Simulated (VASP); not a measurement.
Mo: single point with r2SCAN

The system is Mo.

```
CELL_PARAMETERS angstrom
-1.62520 1.62520 1.62520
1.62520 -1.62520 1.62520
1.62520 1.62520 -1.62520
ATOMIC_POSITIONS crystal
Mo 0.00000 0.00000 0.00000
```

This cell differs from its parent crystal: strained.

```
Program             : VASP 6.6.1
Task                : single point
Functional          : r2SCAN
Potentials or basis : VASP PAW PBE potentials, release 64 (Mo_sv)
Cutoff              : 520 eV
k mesh              : 18 × 18 × 18
Occupations         : gaussian, width 0.1 eV
Spin                : no spin polarisation
```

* Pressure: -20.2 GPa
* Band gap on the k mesh: zero (bands 7 and 8 overlap by 4.87 eV)

Levels at points of the mesh, in eV from the Fermi level:
```
           k point  band 4  band 5  band 6  band 7  band 8  band 9  band 10  band 11
(0.00, 0.00, 0.00)  -35.90   -7.33   -1.25   -1.25   -1.25    1.75     1.75    15.34
(0.50, 0.00, 0.00)  -35.90   -5.03   -3.15    1.25    1.68    2.31     4.29    10.83
(0.50, 0.50, 0.50)  -36.68   -4.92   -4.92    3.62    3.62    3.62     8.75     8.75
```

Run time: 97 s on 1 thread of Oxide Virtual Turin-like Processor, with other jobs on the host, peak memory 0.14 GiB.

Caveat: the cell differs from its parent crystal (strained); the cell stands under tension; the PAW data sets were made with another functional, which shifts forces and pressure a little.
